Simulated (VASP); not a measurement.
Here is a VASP 6.6.1 calculation.

INCAR

```
SYSTEM = Ge
PREC = Accurate
ENCUT = 600
EDIFF = 1E-6
ISMEAR = -1
SIGMA = 0.15
LREAL = .False.
LASPH = .True.
NELM = 60
ALGO = Normal
ISIF = 3
LWAVE = .False.
LCHARG = .False.
GGA = PS
IVDW = 12
IBRION = 2
NSW = 80
EDIFFG = -0.005
```

Contents of KPOINTS:

```
Automatic mesh
0
Gamma
  7 7 4
  0 0 0
```

File POSCAR:

```
Ge
1.0
    3.9975860000      0.0000000000      0.0000000000
   -1.9987930000      3.4620110000      0.0000000000
    0.0000000000      0.0000000000      6.5993780000
Ge
4
Direct
    0.6666666667      0.3333333333      0.0629010000
    0.3333333333      0.6666666667      0.5629010000
    0.6666666667      0.3333333333      0.4370990000
    0.3333333333      0.6666666667      0.9370990000
```

Potentials or basis: VASP PAW PBE potentials, release 64 (Ge_d).

Command:

```sh
$ cat potpaw_PBE.64/Ge_d/POTCAR > POTCAR
$ mpirun -np 1 vasp_std > vasp.out
```

What does it give for the relaxed volume?

22.20 Å³/atom.

What does it give for the space group after relaxing (to 0.1 Å)?

P6_3/mmc (No. 194).

Step by step:
| step | energy change (eV) | largest force (eV/Å) | pressure (GPa) | volume (Å³) |
| --- | --- | --- | --- | --- |
| 1 | 0.0000 | 0.0058 | -1.90 | 91.33 |
| 2 | -0.0133 | 0.0222 | 0.77 | 87.81 |
| 3 | -0.0156 | 0.0125 | 0.06 | 88.77 |
| 4 | -0.0156 | 0.0120 | -0.13 | 88.85 |
| 5 | -0.0156 | 0.0004 | 0.02 | 88.83 |
| 6 | -0.0156 | 0.0011 | -0.06 | 88.83 |
| 7 | -0.0157 | 0.0049 | 0.06 | 88.78 |
| 8 | -0.0157 | 0.0035 | -0.03 | 88.79 |
| 9 | -0.0157 | 0.0041 | 0.06 | 88.78 |
| 10 | -0.0157 | 0.0037 | 0.01 | 88.78 |

Caveat: the PAW data sets were made with another functional, which shifts forces and pressure a little.

The PBEsol+D3(BJ) cell relaxation behind this (4 atoms in its input) took 3.7 min on one MPI rank of Intel Xeon Platinum 8488C (Sapphire Rapids). The host was shared, so the time is rough.
